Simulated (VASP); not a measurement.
# CuO: single point with PBE

Crystal: CuO.

```xyz
4
Lattice="2.0988 -2.1023 0.1646 2.0988 2.1023 0.1646 -0.4036 0.0000 5.1449" Properties=species:S:1:pos:R:3 pbc="T T T"
Cu    1.0494    1.0512    0.0823
Cu    0.8476   -1.0512    2.6547
O     1.9979    0.0000    1.4508
O     1.7961    0.0000    4.0232
```

```yaml
Program: VASP 6.6.1
Task: single point
Functional: PBE
Potentials_or_basis: VASP PAW PBE potentials, release 64 (Cu, O)
Cutoff: 520 eV
k_mesh: 12 × 12 × 8
Occupations: gaussian, width 0.05 eV
Spin: no spin polarisation
Dipole_correction: no
Further_INCAR_settings: ALGO = Normal; EDIFF = 1e-07; NBANDS = 25
```

```json
{
  "Pressure": "-2.0 GPa",
  "Band gap on the k mesh": "zero (bands 17 and 18 overlap by 1.19 eV)"
}
```

Stress tensor (GPa, compression positive):
```
-2.09  0.00 -0.02
 0.00 -2.07  0.00
-0.02  0.00 -1.77
```

Levels at points of the mesh, in eV from the Fermi level:
| k point | band 13 | band 14 | band 15 | band 16 | band 17 | band 18 | band 19 | band 20 | band 21 | band 22 |
| --- | --- | --- | --- | --- | --- | --- | --- | --- | --- | --- |
| (0.00, 0.00, 0.00) | -2.31 | -2.29 | -2.22 | -1.83 | 0.66 | 0.66 | 1.33 | 6.05 | 7.19 | 12.98 |
| (0.50, 0.00, 0.00) | -2.24 | -1.83 | -1.54 | -1.46 | 0.21 | 0.46 | 3.82 | 5.74 | 6.31 | 10.78 |
| (0.50, 0.50, 0.00) | -2.30 | -2.30 | -1.60 | -1.19 | -1.19 | 1.08 | 2.21 | 7.22 | 9.64 | 9.66 |
| (0.00, 0.00, 0.50) | -2.19 | -2.19 | -1.52 | -1.52 | 0.11 | 0.11 | 3.39 | 3.39 | 11.55 | 11.55 |
| (0.50, 0.00, 0.50) | -2.32 | -2.28 | -1.97 | -1.79 | -0.20 | 0.66 | 4.36 | 5.78 | 8.19 | 8.44 |
| (0.50, 0.50, 0.50) | -1.83 | -1.83 | -1.40 | -1.40 | -0.53 | -0.53 | 4.04 | 4.04 | 10.16 | 10.16 |

It took 2.3 min on 1 thread of Intel(R) Xeon(R) 6975P-C (Granite Rapids), with other jobs on the host, peak memory 0.39 GiB.

Caveat: semilocal functionals often make such compounds metallic where correlation or magnetic order opens a gap, which also shifts bond lengths. With open d or f shells a metallic result of PBE can be an artefact of self-interaction; +U or a hybrid may open a gap.
